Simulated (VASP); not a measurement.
# PtS2 in VASP: a series of runs

The runs below take PtS2 through single point, with PBE+D3(BJ).

All numbers are computed with VASP 6.6.1; they aren't measurements. Logs are shortened: lines on timing, memory, paths and dates and some standing lists are left out, and cuts for length are marked.

### 1 The cell of the first run

The cell holds a slab with vacuum, 6 atoms: a = 3.541 Å, b = 3.541 Å, c = 22.468 Å, α = 90.00°, β = 90.00°, γ = 120.00°.

### 2 Single point, PBE+D3(BJ)

File INCAR:

```
ALGO = Normal
DIPOL = 0.5 0.5 0.395
EDIFF = 1E-6
ENCUT = 400
GGA = PE
GGA_COMPAT = False
IDIPOL = 3
ISIF = 2
ISMEAR = 0
IVDW = 12
LASPH = True
LCHARG = False
LDIPOL = True
LREAL = False
LWAVE = False
NBANDS = 31
NELM = 120
NELMDL = -8
PREC = Accurate
SIGMA = 0.05
```

File KPOINTS:

```
k-points
0
Gamma
  9 9 1
```

File POSCAR:

```
PtS2
1.0
    3.5412332590      0.0000000000      0.0000000000
   -1.7706166295      3.0667979630      0.0000000000
    0.0000000000      0.0000000000     22.4677897728
Pt S
2 4
Direct
    0.0000000000      0.0000000000      0.2555635201
   -0.3333333333      0.3333333333      0.5348030425
    0.3333333333      0.6666666667      0.3108403166
    0.6666666667      0.3333333333      0.2002867236
    0.0000000000      1.0000000000      0.5900798390
    0.3333333333      0.6666666667      0.4795262460
```

Potentials or basis: VASP PAW PBE potentials, release 64 (Pt, S).

Launch:

```bash
cat potpaw_PBE.64/Pt/POTCAR potpaw_PBE.64/S/POTCAR > POTCAR
mpirun -np 1 vasp_std > vasp.out
```

OUTCAR:

```text
EDIFF = 1E-6
   ENCUT = 400
   GGA = PE
   ISIF = 2
   ISMEAR = 0
   IVDW = 12
   LASPH = True
   LREAL = False
   NELM = 120
   NELMDL = -8
   PREC = Accurate
 IVDW          = 12

 ion  position               nearest neighbor table
   1  0.000  0.000  0.256-   4 2.39   3 2.39   4 2.39   3 2.39   4 2.39   3 2.39
   2  0.667  0.333  0.535-   6 2.39   5 2.39   6 2.39   5 2.39   5 2.39   6 2.39
   3  0.333  0.667  0.311-   1 2.39   1 2.39   1 2.39
   4  0.667  0.333  0.200-   1 2.39   1 2.39   1 2.39
   5  0.000  0.000  0.590-   2 2.39   2 2.39   2 2.39
   6  0.333  0.667  0.480-   2 2.39   2 2.39   2 2.39

  LATTYP: Found a hexagonal cell.
 ALAT       =     3.5412332590
 C/A-ratio  =     6.3446229405

  Lattice vectors:

 A1 = (   3.5412332590,   0.0000000000,   0.0000000000)
 A2 = (  -1.7706166295,   3.0667979630,   0.0000000000)
 A3 = (   0.0000000000,   0.0000000000,  22.4677897728)

Analysis of symmetry for initial positions (statically):
=====================================================================
 Subroutine PRICEL returns:
 Original cell was already a primitive cell.

 Routine SETGRP: Setting up the symmetry group for a
 hexagonal supercell.

 Subroutine GETGRP returns: Found 12 space group operations
 (whereof  6 operations were pure point group operations)
 out of a pool of 24 trial point group operations.

The static configuration has the point symmetry C_3v.
 The point group associated with its full space group is D_3d.

Analysis of symmetry for dynamics (positions and initial velocities):
=====================================================================
 Subroutine PRICEL returns:
 Original cell was already a primitive cell.

 Routine SETGRP: Setting up the symmetry group for a
 hexagonal supercell.

 Subroutine GETGRP returns: Found 12 space group operations
 (whereof  6 operations were pure point group operations)
 out of a pool of 24 trial point group operations.

The dynamic configuration has the point symmetry C_3v.
 The point group associated with its full space group is D_3d.

 Subroutine INISYM returns: Found 12 space group operations
 (whereof  6 operations are pure point group operations),
 and found     1 'primitive' translations

----------------------------------------------------------------------------------------

                                     Primitive cell

  volume of cell :     244.0057

  direct lattice vectors                    reciprocal lattice vectors
     3.541233259  0.000000000  0.000000000     0.282387498  0.163036498  0.000000000
    -1.770616630  3.066797963  0.000000000     0.000000000  0.326072996  0.000000000
     0.000000000  0.000000000 22.467789773     0.000000000  0.000000000  0.044508161

  length of vectors
     3.541233259  3.541233259 22.467789773     0.326072996  0.326072996  0.044508161

  position of ions in fractional coordinates (direct lattice)
     0.000000000  0.000000000  0.255563520
     0.666666667  0.333333333  0.534803043
     0.333333333  0.666666667  0.310840317
     0.666666667  0.333333333  0.200286724
     0.000000000  0.000000000  0.590079839
     0.333333333  0.666666667  0.479526246

  ion indices of the primitive-cell ions
   primitive index   ion index
                 1           1
                 2           2
                 3           3
                 4           4
                 5           5
                 6           6

----------------------------------------------------------------------------------------

 KPOINTS: k-points

Automatic generation of k-mesh.
 Grid dimensions read from file:
 generate k-points for:    9    9    1

 Generating k-lattice:

  Cartesian coordinates                     Fractional coordinates (reciprocal lattice)
     0.031376389  0.018115166  0.000000000     0.111111111 -0.000000000  0.000000000
     0.000000000  0.036230333  0.000000000     0.000000000  0.111111111  0.000000000
     0.000000000  0.000000000  0.044508161     0.000000000  0.000000000  1.000000000

  Length of vectors
     0.036230333  0.036230333  0.044508161

  Shift w.r.t. Gamma in fractional coordinates (k-lattice)
     0.000000000  0.000000000  0.000000000

 Subroutine IBZKPT returns following result:
 ===========================================

 Found     12 irreducible k-points:

 Following reciprocal coordinates:
            Coordinates               Weight
  0.000000  0.000000  0.000000      1.000000
  0.111111 -0.000000  0.000000      6.000000
  0.222222  0.000000  0.000000      6.000000
  0.333333  0.000000  0.000000      6.000000
  0.444444  0.000000  0.000000      6.000000
  0.111111  0.111111  0.000000      6.000000
  0.222222  0.111111  0.000000     12.000000
  0.333333  0.111111  0.000000     12.000000
  0.444444  0.111111  0.000000      6.000000
  0.222222  0.222222  0.000000      6.000000
  0.333333  0.222222  0.000000     12.000000
  0.333333  0.333333  0.000000      2.000000
   k-points           NKPTS =     12   k-points in BZ     NKDIM =     12   number of bands    NBANDS=     31
   number of dos      NEDOS =    301   number of ions     NIONS =      6
   total plane-waves  NPLWV =  86400
   dimension x,y,z NGX =    24 NGY =   24 NGZ =  150
   dimension x,y,z NGXF=    48 NGYF=   48 NGZF=  300
   ions per type =               2   4
   NGX,Y,Z   is equivalent  to a cutoff of  11.27, 11.27, 11.10 a.u.
   NGXF,Y,Z  is equivalent  to a cutoff of  22.53, 22.53, 22.20 a.u.
 SYSTEM =  unknown system
   PREC   = accura    normal or accurate (medium, high low for compatibility)
   ISTART =      0    job   : 0-new  1-cont  2-samecut
   ICHARG =      2    charge: 1-file 2-atom 10-const
   ISPIN  =      1    spin polarized calculation?
   LNONCOLLINEAR =      F non collinear calculations
   LSORBIT =      F    spin-orbit coupling
   LASPH  =      T    aspherical Exc in radial PAW
   ENCUT  =  400.0 eV  29.40 Ry    5.42 a.u.   5.77  5.77 36.64*2*pi/ulx,y,z
   NELM   =    120;   NELMIN=  2; NELMDL= -8     # of ELM steps
   EDIFF  = 0.1E-05   stopping-criterion for ELM
   LREAL  =      F    real-space projection
   EDIFFG = 0.1E-04   stopping-criterion for IOM
   NSW    =      0    number of steps for IOM
   IBRION =     -1    ionic relax: 0-MD 1-quasi-New 2-CG
   NFREE  =      0    steps in history (QN), initial steepest desc. (CG)
   ISIF   =      2    stress and relaxation
   ISYM   =      2    0-nonsym 1-usesym 2-fastsym
   POTIM  = 0.5000    time-step for ionic-motion
   TEBEG  =    0.0;   TEEND  =   0.0 temperature during run
   PSTRESS=    0.0 pullay stress
   NELECT =      44.0000    total number of electrons
   NUPDOWN=      -1.0000    fix difference up-down
   EMIN   =  10.00;   EMAX   =-10.00  energy-range for DOS
   EFERMI =   0.00;   METHOD = LEGACY
   ISMEAR =     0;   SIGMA  =   0.05  broadening in eV -4-tet -1-fermi 0-gaus
   EFERMI_NEDOS =   21; number of points for ismear=-14 and -15
   IALGO  =     38    algorithm
   IMIX   =      4    mixing-type and parameters
     AMIX     =   0.40;   BMIX     =  1.00
     AMIX_MAG =   1.60;   BMIX_MAG =  1.00
  volume/ion in A,a.u.               =      40.67       274.44
  Fermi-wavevector in a.u.,A,eV,Ry     =   0.924895  1.747798 11.638839  0.855431
  Thomas-Fermi vector in A             =   2.050690
   LORBIT       =      0    0 simple, 1 ext, 2 COOP (PROOUT), +10 PAW based schemes
   GGA     = PE    functional components
   LHFCALC =     F    Hartree Fock is set to
   AEXX    =    0.0000 exact exchange contribution
   IVDW    =    12    specifies the selected vdW correction
   LEPSILON=     F    determine dielectric tensor
   LRPA    =     F    only Hartree local field effects (RPA)
 non-spin polarized calculation
 Gauss-broadening in eV      SIGMA  =   0.05
  energy-cutoff  :      400.00
  volume of cell :      244.01
 maximum number of plane-waves:      4458
 NGX is ok and might be reduce to    24
   NGX = 11   NGY = 11   NGZ = 73

 dipolmoment           0.000000      0.000000      0.000006 electrons x Angstroem

 number of electron      43.9999985 magnetization

 dipolmoment           0.000000      0.000000     -0.000015 electrons x Angstroem

 Free energy of the ion-electron system (eV)
  ---------------------------------------------------
  ext. energy  EPLUGINS =         0.00000000
  ---------------------------------------------------
  free energy    TOTEN  =       -30.89464318 eV

  energy without entropy =      -30.89464318  energy(sigma->0) =      -30.89464318

 E-fermi :  -0.4399     XC(G=0):  -5.5014

 val. band max:       -0.6679608927   @ k =   0.1111   0.1111   0.0000
 cond. band min:       0.8712413029   @ k =   0.2222   0.0000   0.0000
 fundamental gap:      1.5392021957
 Fermi energy:        -0.4399205182

 k-point     1 :       0.0000    0.0000    0.0000
  band No.  band energies     occupation
      1     -14.8948      2.00000
      2     -14.8722      2.00000
      3     -12.7125      2.00000
      4     -12.6558      2.00000
      5      -6.3840      2.00000
      6      -6.3840      2.00000
[... 23 lines left out ...]
     30       5.4172      0.00000
     31       5.4852      0.00000

 k-point     2 :       0.1111   -0.0000    0.0000
  band No.  band energies     occupation
      1     -14.7406      2.00000
      2     -14.7177      2.00000
      3     -12.7423      2.00000
      4     -12.6896      2.00000
      5      -6.3853      2.00000
      6      -6.3641      2.00000
[... 23 lines left out ...]
     30       5.9213      0.00000
     31       6.0584      0.00000

 k-point     3 :       0.2222    0.0000    0.0000
  band No.  band energies     occupation
      1     -14.3136      2.00000
      2     -14.2897      2.00000
      3     -12.8190      2.00000
      4     -12.7755      2.00000
      5      -6.3303      2.00000
      6      -6.2767      2.00000
[... 295 lines left out ...]
     30       7.6065      0.00000
     31       7.7820      0.00000

 k-point    12 :       0.3333    0.3333    0.0000
  band No.  band energies     occupation
      1     -12.9892      2.00000
      2     -12.9545      2.00000
      3     -12.9544      2.00000
      4     -12.9356      2.00000
      5      -6.2105      2.00000
      6      -6.2104      2.00000
[... 23 lines left out ...]
     30       7.8999      0.00000
     31       7.9602      0.00000

------------------------ aborting loop because EDIFF is reached ----------------------------------------

 vacuum level on the upper side and lower side of the slab       (xc-potential included)        -0.246        -0.246

 Edisp (eV)   -1.83864

 E8    (eV) :    -0.7631

  FORCE on cell =-STRESS in cart. coord.  units (eV):
  Direction    XX          YY          ZZ          XY          YZ          ZX
  --------------------------------------------------------------------------------------
  -------------------------------------------------------------------------------------
  Total      -0.43460    -0.43460    -0.60134     0.00000     0.00000    -0.00000
  in kB      -2.85364    -2.85364    -3.94846     0.00000     0.00000    -0.00000
  external pressure =       -3.22 kB  Pullay stress =        0.00 kB

 VOLUME and BASIS-vectors are now :
 -----------------------------------------------------------------------------
  energy-cutoff  :      400.00
  volume of cell :      244.01
      direct lattice vectors                 reciprocal lattice vectors
     3.541233259  0.000000000  0.000000000     0.282387498  0.163036498  0.000000000
    -1.770616630  3.066797963  0.000000000     0.000000000  0.326072996  0.000000000
     0.000000000  0.000000000 22.467789773     0.000000000  0.000000000  0.044508161

 POSITION                                       TOTAL-FORCE (eV/Angst)
 -----------------------------------------------------------------------------------
      0.00000      0.00000      5.74195         0.000000      0.000000      0.036307
      1.77062      1.02227     12.01584         0.000000     -0.000000     -0.036307
     -0.00000      2.04453      6.98389         0.000000      0.000000     -0.011342
      1.77062      1.02227      4.50000        -0.000000     -0.000000      0.043781
      0.00000      0.00000     13.25779        -0.000000      0.000000     -0.043781
     -0.00000      2.04453     10.77389        -0.000000     -0.000000      0.011342
 -----------------------------------------------------------------------------------
    total drift:                                0.000000     -0.000000     -0.000521

  FREE ENERGIE OF THE ION-ELECTRON SYSTEM (eV)
  ---------------------------------------------------
  free  energy   TOTEN  =       -32.7332791159 eV

  energy  without entropy=      -32.7332791159  energy(sigma->0) =      -32.73327912

 vacuum level on the upper side and lower side of the slab         5.244         5.243
```

Wall time 84 s (1 thread of Intel Xeon Platinum 8488C (Sapphire Rapids), shared host); peak memory 0.29 GiB.

Results:

```
Free energy                : -32.7333 eV
Largest force              : 0.044 eV/Å
Band gap on the k mesh     : 1.54 eV, indirect (least direct gap 1.63 eV)
Dispersion energy per atom : -0.306 eV
```

Forces in eV/Å, atoms in the order of the input:
```
Pt   0.000  0.000  0.036
Pt   0.000  0.000 -0.036
S    0.000  0.000 -0.011
S    0.000  0.000  0.044
S    0.000  0.000 -0.044
S    0.000  0.000  0.011
```

Levels at points of the mesh, in eV from the valence-band top:
```tsv
k point	band 20	band 21	band 22	band 23	band 24	band 25
(0.00, 0.00, 0.00)	-0.43	-0.40	-0.40	3.04	3.04	3.08
```

Caveat: spin-orbit coupling is left out, which moves the levels of the heavy elements.

(Continued in part 2 of 2.)
